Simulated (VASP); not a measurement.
Set up this calculation in VASP 6.6.1, as the native input.

```yaml
Task: single point
Functional: PBE0
Potentials_or_basis: VASP PAW PBE potentials, release 64 (Sb)
Cutoff: 400 eV
k_mesh: 6 × 6 × 1
Occupations: gaussian, width 0.03 eV
Spin: no spin polarisation
Dipole_correction: yes
Grid_for_exact_exchange_PRECFOCK: Normal
Further_INCAR_settings: ALGO = Normal; EDIFF = 1e-06; NBANDS = 12
Share_of_exact_exchange: 0.25
```

Sb, a sheet with vacuum:

```
Sb
1.0
     3.99989    0.00000    0.00000
    -1.99994    3.46400    0.00000
     0.00000    0.00000   17.64869
Sb
2
Direct
  0.33333 0.66667 0.45329
  0.66667 0.33333 0.54671
```

One way to write it, as run:

POSCAR

```
Sb
1.0
    3.9998854683      0.0000000000      0.0000000000
   -1.9999427341      3.4640024278      0.0000000000
    0.0000000000      0.0000000000     17.6486851154
Sb
2
Direct
    0.3333333333      0.6666666667      0.4532915596
    0.6666666667      0.3333333333      0.5467084404
```

INCAR.step1

```
SYSTEM = Sb
PREC = Accurate
ENCUT = 400
EDIFF = 1E-5
ISMEAR = 0
SIGMA = 0.03
LREAL = .False.
LASPH = .True.
NELM = 120
ALGO = Normal
ISIF = 2
LWAVE = .True.
LCHARG = .False.
LDIPOL = .True.
IDIPOL = 3
DIPOL = 0.5 0.5 0.500
GGA = PE
NBANDS = 12
GGA_COMPAT = .False.
NELMDL = -8
```

INCAR.step2

```
SYSTEM = Sb
PREC = Accurate
ENCUT = 400
EDIFF = 1E-6
ISMEAR = 0
SIGMA = 0.03
LREAL = .False.
LASPH = .True.
NELM = 120
ALGO = Normal
ISIF = 2
LWAVE = .False.
LCHARG = .False.
LDIPOL = .True.
IDIPOL = 3
DIPOL = 0.5 0.5 0.500
GGA = PE
LHFCALC = .True.
AEXX = 0.25
PRECFOCK = Normal
ISTART = 1
NBANDS = 12
GGA_COMPAT = .False.
```

KPOINTS

```
regular mesh
0
Gamma
  6 6 1
  0 0 0
```

Potentials or basis: VASP PAW PBE potentials, release 64 (Sb).

The run is started by

```bash
$ cat potpaw_PBE.64/Sb/POTCAR > POTCAR
$ cp INCAR.step1 INCAR
$ mpirun -np 1 vasp_std > vasp.out
$ cp INCAR.step2 INCAR
$ mpirun -np 1 vasp_std > vasp.out
```

Results of the run:

| Quantity | Value |
| --- | --- |
| Largest force | 0.279 eV/Å |
| Band gap on the k mesh | 2.25 eV (least direct gap 3.10 eV) |

Caveat: the PAW data sets were made with another functional, which shifts forces and pressure a little; spin-orbit coupling is left out, which moves the levels of the heavy elements.

Wall time 6.7 min on 1 thread of Intel Xeon 8481C, with other jobs on the host, peak memory 0.3 GiB.
